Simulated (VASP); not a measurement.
Input of a VASP 6.6.1 run:

Contents of INCAR:

```
PREC = Accurate
ENCUT = 520
EDIFF = 1E-7
ISMEAR = 0
SIGMA = 0.2
LREAL = False
LASPH = True
NELM = 100
ALGO = Fast
ISIF = 2
LWAVE = False
LCHARG = True
GGA = PE
LELF = True
LVHAR = True
NBANDS = 32
```

File KPOINTS:

```
regular mesh
0
Gamma
  5 5 5
```

The input POSCAR:

```
H3WCl4
1.0
   -5.1613705193      5.1613705193      1.6950689928
    5.1613705193     -5.1613705193      1.6950689928
    5.1613705193      5.1613705193     -1.6950689928
H W Cl
3 1 4
Direct
    0.2500000000      0.7500000000      0.5000000000
    0.7500000000      0.2500000000      0.5000000000
    0.5000000000      0.5000000000      0.0000000000
    0.0000000000      0.0000000000      0.0000000000
    0.0808744694      0.7938992739      0.8747737433
    0.7938992739      0.9191255306      0.7130248046
    0.2061007261      0.0808744694      0.2869751954
    0.9191255306      0.2061007261      0.1252262567
```

Potentials or basis: VASP PAW PBE potentials, release 64 (H, W_sv, Cl).

Command:

```console
$ cat potpaw_PBE.64/H/POTCAR potpaw_PBE.64/W_sv/POTCAR potpaw_PBE.64/Cl/POTCAR > POTCAR
$ mpirun -np 1 vasp_std > vasp.out
```

Q: What does it give for the pressure?

A: 0.1 GPa.

Q: Predict the largest force.

A: 0.044 eV/Å.

Stress tensor (GPa, compression positive):
```
 0.24  0.00  0.00
 0.00  0.24  0.00
 0.00  0.00 -0.11
```

Caveat: the k points lie up to 0.39 Å⁻¹ apart, too coarse for converged energies and pressures of a metal; an odd number of electrons without spin polarisation forces a metal; a magnetic or distorted state may lie lower.

Time and hardware: the PBE single point behind this (8 atoms in its input) took 10 min (wall time) on one MPI rank of virtual AMD Turin. The host was shared, so the time is rough.
